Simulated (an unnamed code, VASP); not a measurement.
# Two plane-wave programs on Li2SnHgTe4

```
CELL_PARAMETERS angstrom
-3.25847 3.25847 6.41907
3.25847 -3.25847 6.41907
3.25847 3.25847 -6.41907
ATOMIC_POSITIONS crystal
Li 0.00000 0.00000 0.00000
Li 0.75000 0.25000 0.50000
Hg 0.25000 0.75000 0.50000
Sn 0.50000 0.50000 0.00000
Te 0.11797 0.61720 0.98451
Te 0.38280 0.36732 0.50077
Te 0.63268 0.13345 0.01549
Te 0.86655 0.88203 0.49923
```

Alike in both runs: task single point; functional PBE; k mesh 4 × 4 × 4; no spin polarisation.

|  | VASP | unnamed code |
| --- | --- | --- |
| version | VASP 6.6.1 | unnamed code |
| potentials or method | VASP PAW PBE potentials, release 64 (Li_sv, Hg, Sn_d, Te) | plane waves, PAW |
| plane-wave cutoff (eV) | 520 | 420 |
| occupations | gaussian, width 0.01 eV | fixed |
| valence electrons in the cell | 56 | 104 |

```tsv
	VASP	unnamed code	unnamed code less VASP
gap on the k mesh at the Fermi level (eV)	0.93	0.94	+0.004
```

VASP's potentials hold 56 valence electrons a cell and the unnamed code's 104, so a difference there can come from the potentials and not from the codes.

Neither program's run includes spin-orbit coupling. Noted on VASP's run: the cutoff is under 1.25 times that of the potentials, so the pressure is a little rough.

How long it took:

- unnamed code: 9.5 s of wall time on 2 threads of an Arm Neoverse V2, started by `dft run input.yaml --threads 2 --pin off --max-ram 3686MiB --backend cpu --events-out ev --progress --plain --runs-dir out`.

Each time is that of a single run on a shared host, so it is rough. A run may also have computed things that aren't shown. The unnamed code was a development build.
